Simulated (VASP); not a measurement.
Wanted: the native input for a VASP 6.6.1 run.

- Task: single point
- Functional: LDA
- Potentials or basis: VASP PAW LDA potentials, release 64 (Sn_d, O)
- Cutoff: 520 eV
- k mesh: 8 × 8 × 1
- Occupations: gaussian, width 0.01 eV
- Spin: no spin polarisation
- Dipole correction: yes
- Further INCAR settings: ALGO = Normal; EDIFF = 1e-06; NBANDS = 28; NELMDL = -8

The structure of SnO lies in POSCAR:

```
SnO
1.0
    3.7870113391      0.0000000000      0.0000000000
    0.0000000000      3.7588302967      0.0000000000
    0.0000000000      0.0000000000     27.7045215992
Sn O
2 2
Direct
    0.3000000000      0.0000000000      0.3851753447
    0.8000000000      0.5000000000      0.3006332852
    0.3000000000      0.5000000000      0.3426403352
   -0.2000000000      0.0000000000      0.3431682947
```

These files were run (other wordings do the same):

INCAR

```
SYSTEM = SnO
PREC = Accurate
ENCUT = 520
EDIFF = 1E-6
ISMEAR = 0
SIGMA = 0.01
LREAL = .FALSE.
LASPH = .TRUE.
NELM = 120
ALGO = Normal
ISIF = 2
LWAVE = .FALSE.
LCHARG = .FALSE.
LDIPOL = .TRUE.
IDIPOL = 3
DIPOL = 0.5 0.5 0.343
NBANDS = 28
GGA_COMPAT = .FALSE.
NELMDL = -8
```

KPOINTS

```
Automatic mesh
0
G
  8 8 1
  0 0 0
```

Potentials or basis: VASP PAW LDA potentials, release 64 (Sn_d, O).

Command:

```sh
$ cat potpaw_LDA.64/Sn_d/POTCAR potpaw_LDA.64/O/POTCAR > POTCAR
$ mpirun -np 1 vasp_std > vasp.out
```

It gave:

```
Largest force          : 0.177 eV/Å
Band gap on the k mesh : 2.95 eV (least direct gap 3.08 eV)
```

Caveat: spin-orbit coupling is left out, which moves the levels of the heavy elements.

Wall time 4.4 min on 1 thread of Oxide Virtual Turin-like Processor, with other jobs on the host, peak memory 0.42 GiB.
